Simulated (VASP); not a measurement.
A run of VASP 6.6.1 is set up as follows.

File INCAR:

```
SYSTEM = AlN
  PREC = Accurate
  ENCUT = 600
  EDIFF = 1E-8
  ISMEAR = 0
  SIGMA = 0.01
  LREAL = .FALSE.
  LASPH = .TRUE.
  NELM = 100
  ALGO = Normal
  ISIF = 3
  LWAVE = .FALSE.
  LCHARG = .FALSE.
  GGA = CA
  IBRION = 6
  NFREE = 2
  POTIM = 0.015
  NSW = 1
```

Contents of KPOINTS:

```
Automatic mesh
0
G
  8 8 8
  0 0 0
```

POSCAR

```
AlN
1.0
    0.0000000000      2.1645440947      2.1645440947
    2.1645440947      0.0000000000      2.1645440947
    2.1645440947      2.1645440947      0.0000000000
Al N
1 1
Direct
    0.0000000000      0.0000000000      0.0000000000
    0.2500000000      0.2500000000      0.2500000000
```

Potentials or basis: VASP PAW LDA potentials, release 64 (Al, N).

Launch:

```console
$ cat potpaw_LDA.64/Al/POTCAR potpaw_LDA.64/N/POTCAR > POTCAR
$ mpirun -np 1 vasp_std > vasp.out
```

Estimate the elastic constants C11, C12, C44.

308, 177, 190 GPa.

Estimate the Voigt bulk modulus.

221 GPa.

What does it give for the highest phonon frequency at Γ, LO-TO splitting left out?

679 cm⁻¹.

Elastic tensor in Voigt notation (GPa, in the Cartesian axes of the cell as first typed):
```
308 177 177   0   0   0
177 308 177   0   0   0
177 177 308   0   0   0
  0   0   0 190   0   0
  0   0   0   0 190   0
  0   0   0   0   0 190
```

Pressure term: the cell is under a pressure of 2.5 GPa, the mean of the first three numbers on the first "in kB" line of OUTCAR. By the convention of its IBRION = 6 tables, VASP leaves the pressure out of the nine constants of the upper-left block (C11, C12, …, C33). The slopes of stress against strain, which give the moduli and decide stability, include it. So 2.5 GPa was added to those nine, and the others, such as C44, are unchanged. That makes C11 308 GPa in place of 306, and the Voigt bulk modulus 221 GPa in place of 218.

Caveat: the cell is under stress, which shifts elastic constants.

Cost: the LDA elastic-constant run behind this (2 atoms in its input) took 3.4 min on one MPI rank of Intel Xeon 8259CL. The host was shared, so the time is rough.
